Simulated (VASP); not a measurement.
# PbSe in VASP: a series of runs, part 2 of 2

VASP 6.6.1. Earlier steps stand in the parts before.

**3. Single point, PBE**

Input file INCAR:

```
PREC = Accurate
ENCUT = 520
EDIFF = 1E-7
ISMEAR = 0
SIGMA = 0.1
LREAL = False
LASPH = True
NELM = 80
ALGO = Normal
ISIF = 2
LWAVE = False
LCHARG = False
GGA = PE
NBANDS = 50
```

Input file KPOINTS:

```
regular mesh
0
Gamma
  4 2 2
```

Input file POSCAR:

```
PbSe
1.0
    4.2948303695      0.0005779270      0.0069421054
    0.0014653049      7.3436026861      0.0044554546
    0.0111982257      0.0072561499      8.1376317278
Pb Se
4 4
Direct
    0.4993739289      0.1643342059      0.7212488978
   -0.0007792614      0.6639664115      0.7216753938
    0.9993622841      0.3355624246      0.2221705093
    0.4991239127      0.8353657809      0.2214153729
    0.0009304851      0.0012223475      0.0284154129
    0.5001959619      0.5013639883      0.0283594628
    0.0011644815     -0.0007804288      0.5281635826
    0.5006282073      0.4989652701      0.5285513679
```

Potentials or basis: VASP PAW PBE potentials, release 64 (Pb_d, Se).

Run with:

```console
> cat potpaw_PBE.64/Pb_d/POTCAR potpaw_PBE.64/Se/POTCAR > POTCAR
> mpirun -np 1 vasp_std > vasp.out
```

OUTCAR:

```text
PREC = Accurate
   ENCUT = 520
   EDIFF = 1E-7
   ISMEAR = 0
   LREAL = False
   LASPH = True
   NELM = 80
   ISIF = 2
   GGA = PE

 ion  position               nearest neighbor table
   1  0.499  0.164  0.721-   8 2.91   7 2.92   7 2.93
   2  0.999  0.664  0.722-   7 2.92   8 2.92   8 2.93
   3  0.999  0.336  0.222-   5 2.92   6 2.93   6 2.93
   4  0.499  0.835  0.221-   6 2.91   5 2.92   5 2.93
   5  0.001  0.001  0.028-   3 2.92   4 2.92   4 2.93
   6  0.500  0.501  0.028-   4 2.91   3 2.93   3 2.93
   7  0.001  0.999  0.528-   2 2.92   1 2.92   1 2.93
   8  0.501  0.499  0.529-   1 2.91   2 2.92   2 2.93

  LATTYP: Found a triclinic cell.
 ALAT       =     4.2948360189
 B/A-ratio  =     1.9805312165
 C/A-ratio  =     1.8947504938
 COS(alpha) =     0.0002171568
 COS(beta)  =     0.0029926022
 COS(gamma) =     0.5046257548

[... 177 lines left out ...]

  energy without entropy =      -32.10703288  energy(sigma->0) =      -32.10703288

 E-fermi :   3.9711     XC(G=0):  -8.9571

 val. band max:        3.5324356558   @ k =   0.2500   0.0000   0.5000
 cond. band min:       4.3925679291   @ k =   0.0000   0.0000   0.0000
 fundamental gap:      0.8601322733
 Fermi energy:         3.9711307405

 k-point     1 :       0.0000    0.0000    0.0000
  band No.  band energies     occupation
      1     -12.8878      2.00000
      2     -12.8798      2.00000
      3     -12.8387      2.00000
      4     -12.8353      2.00000
      5     -12.8350      2.00000
      6     -12.8310      2.00000
[... 625 lines left out ...]
     49       7.8536      0.00000
     50       7.8720      0.00000

------------------------ aborting loop because EDIFF is reached ----------------------------------------

  FORCE on cell =-STRESS in cart. coord.  units (eV):
  Direction    XX          YY          ZZ          XY          YZ          ZX
  --------------------------------------------------------------------------------------
  -------------------------------------------------------------------------------------
  Total       -0.0298304      0.0518183      0.0058989     -0.0029740     -0.0019431      0.0008828
  in kB       -0.1862165      0.3234756      0.0368236     -0.0185649     -0.0121299      0.0055111
  external PRESSURE =       0.0580276 kB  Pullay stress =       0.0000000 kB

 VOLUME and BASIS-vectors are now :
 -----------------------------------------------------------------------------
  energy-cutoff  :      520.00
  volume of cell :      256.66
      direct lattice vectors                 reciprocal lattice vectors
     4.294830369  0.000577927  0.006942105     0.232838591 -0.000046265 -0.000320369
     0.001465305  7.343602686  0.004455455    -0.000018128  0.136173022 -0.000121398
     0.011198226  0.007256150  8.137631728    -0.000198622 -0.000074517  0.122886215

 POSITION                                       TOTAL-FORCE (eV/Angst)
 -----------------------------------------------------------------------------------
      2.15304      1.21233      5.87346         0.003460     -0.013697      0.023875
      4.30054      4.88172      5.88262         0.001855      0.011667      0.013472
      4.29507      2.46643      1.81637        -0.003567     -0.004022     -0.009647
      2.14736      6.13649      1.80898         0.005002      0.006276      0.012725
      0.00432      0.00918      0.23125        -0.004623      0.010694     -0.007585
      2.14931      3.68231      0.23649         0.003765     -0.008729     -0.003980
      0.01238      7.34170      4.30246        -0.003942     -0.008350     -0.006761
      2.15676      3.66833      4.30685        -0.001949      0.006161     -0.022099
 -----------------------------------------------------------------------------------
    total drift:                                0.000768      0.000129     -0.000924

  FREE ENERGIE OF THE ION-ELECTRON SYSTEM (eV)
  ---------------------------------------------------
  free  energy   TOTEN  =       -32.1070328831 eV

  energy  without entropy=      -32.1070328830  energy(sigma->0) =      -32.10703288
```

OSZICAR:

```text
N       E                     dE             d eps       ncg     rms          rms(c)
DAV:   1     0.882579540404E+03    0.88258E+03   -0.35653E+04  1200   0.163E+03
DAV:   2     0.868569923484E+02   -0.79572E+03   -0.76831E+03  1228   0.436E+02
DAV:   3    -0.259921184598E+02   -0.11285E+03   -0.10671E+03  1538   0.188E+02
DAV:   4    -0.332737234226E+02   -0.72816E+01   -0.72088E+01  1432   0.488E+01
DAV:   5    -0.335817196756E+02   -0.30800E+00   -0.30773E+00  1444   0.988E+00    0.577E+00
DAV:   6    -0.321046211121E+02    0.14771E+01   -0.26241E+00  1676   0.812E+00    0.305E+00
DAV:   7    -0.320986880635E+02    0.59330E-02   -0.72544E-01  1446   0.268E+00    0.178E+00
DAV:   8    -0.321127004767E+02   -0.14012E-01   -0.92814E-02  1626   0.235E+00    0.431E-01
DAV:   9    -0.321058648166E+02    0.68357E-02   -0.16949E-02  1672   0.984E-01    0.181E-01
DAV:  10    -0.321066715968E+02   -0.80678E-03   -0.33800E-03  1488   0.248E-01    0.645E-02
DAV:  11    -0.321070144304E+02   -0.34283E-03   -0.37395E-04  1414   0.905E-02    0.168E-02
DAV:  12    -0.321070296401E+02   -0.15210E-04   -0.43553E-05  1608   0.280E-02    0.126E-02
DAV:  13    -0.321070322284E+02   -0.25884E-05   -0.17447E-05  1490   0.316E-02    0.330E-03
DAV:  14    -0.321070328583E+02   -0.62991E-06   -0.27850E-06  1336   0.728E-03    0.125E-03
DAV:  15    -0.321070328831E+02   -0.24758E-07   -0.28172E-07   996   0.302E-03
   1 F= -.32107033E+02 E0= -.32107033E+02  d E =-.117822E-09
```

stdout:

```text
POSCAR found type information on POSCAR PbSe
 POSCAR found :  2 types and       8 ions
 scaLAPACK will be used
 LDA part: xc-table for (Slater+PW92), standard interpolation
 POSCAR, INCAR and KPOINTS ok, starting setup
 FFT: planning ... GRIDC
 FFT: planning ... GRID_SOFT
 FFT: planning ... GRID
 WAVECAR not read
 entering main loop
```

Wall time 90 s (1 thread of Intel Xeon 6975P-C (Granite Rapids), shared host); peak memory 0.39 GiB.

Results:

```
Free energy            : -32.1070 eV
Pressure               : 0.0 GPa
Largest force          : 0.028 eV/Å
Band gap on the k mesh : 0.86 eV
```

Forces on the atoms (eV/Å):
```
Pb   0.003 -0.014  0.024
Pb   0.002  0.012  0.013
Pb  -0.004 -0.004 -0.010
Pb   0.005  0.006  0.013
Se  -0.005  0.011 -0.008
Se   0.004 -0.009 -0.004
Se  -0.004 -0.008 -0.007
Se  -0.002  0.006 -0.022
```

Levels at points of the mesh, in eV from the valence-band top:
```tsv
k point	band 37	band 38	band 39	band 40	band 41	band 42	band 43	band 44
(0.00, 0.00, 0.00)	-0.62	-0.58	-0.11	-0.06	0.86	1.80	1.94	2.82
(0.50, 0.00, 0.00)	-1.09	-1.09	-0.72	-0.72	1.76	1.78	3.06	3.07
(0.00, 0.50, 0.00)	-0.95	-0.95	-0.35	-0.34	1.83	1.83	3.04	3.04
(0.50, 0.50, 0.00)	-0.84	-0.84	-0.07	-0.06	0.89	0.89	2.02	2.02
(0.00, 0.00, 0.50)	-0.83	-0.83	-0.80	-0.80	2.23	2.25	3.00	3.00
(0.50, 0.00, 0.50)	-0.64	-0.63	-0.62	-0.62	2.22	2.22	2.23	2.23
(0.00, 0.50, 0.50)	-0.36	-0.36	-0.35	-0.35	2.18	2.18	2.19	2.19
(0.50, 0.50, 0.50)	-1.49	-1.48	-1.47	-1.47	2.29	2.30	2.31	2.32
```

Caveat: the k points lie up to 0.43 Å⁻¹ apart; spin-orbit coupling is left out, which moves the levels of the heavy elements. A k mesh can miss the band edges.
